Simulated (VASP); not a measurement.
Write the native input for VASP 6.6.1 that does the following.

```yaml
Task: single point
Functional: LDA
Potentials_or_basis: VASP PAW LDA potentials, release 64 (In_d, Sb)
Cutoff: 500 eV
k_mesh: 10 × 10 × 10
Occupations: gaussian, width 0.01 eV
Spin: no spin polarisation
Dipole_correction: no
Further_INCAR_settings: ALGO = Normal; EDIFF = 1e-06; NBANDS = 16
```

The structure of InSb lies in POSCAR:

```
InSb
1.0
    0.0000000000      3.2251371366      3.2251371366
    3.2251371366      0.0000000000      3.2251371366
    3.2251371366      3.2251371366      0.0000000000
In Sb
1 1
Direct
    0.0000000000      0.0000000000      0.0000000000
    0.2500000000      0.2500000000      0.2500000000
```

These files were run (other wordings do the same):

INCAR

```
ALGO = Normal
EDIFF = 1E-6
ENCUT = 500
GGA_COMPAT = F
ISIF = 2
ISMEAR = 0
LASPH = T
LCHARG = F
LREAL = F
LWAVE = F
NBANDS = 16
NELM = 120
PREC = Accurate
SIGMA = 0.01
```

KPOINTS

```
k-points
0
Gamma
  10 10 10
```

Potentials or basis: VASP PAW LDA potentials, release 64 (In_d, Sb).

Command:

```sh
$ cat potpaw_LDA.64/In_d/POTCAR potpaw_LDA.64/Sb/POTCAR > POTCAR
$ mpirun -np 1 vasp_std > vasp.out
```

Results of the run:

The pressure is 0.1 GPa and the band gap on the k mesh is zero (filled and empty bands touch).

Caveat: semilocal functionals underestimate gaps, and a narrow one can read as zero; spin-orbit coupling is left out, which moves the levels of the heavy elements.

Run time: 48 s on 1 thread of Intel(R) Xeon(R) Processor (Emerald Rapids), with other jobs on the host, peak memory 0.2 GiB.
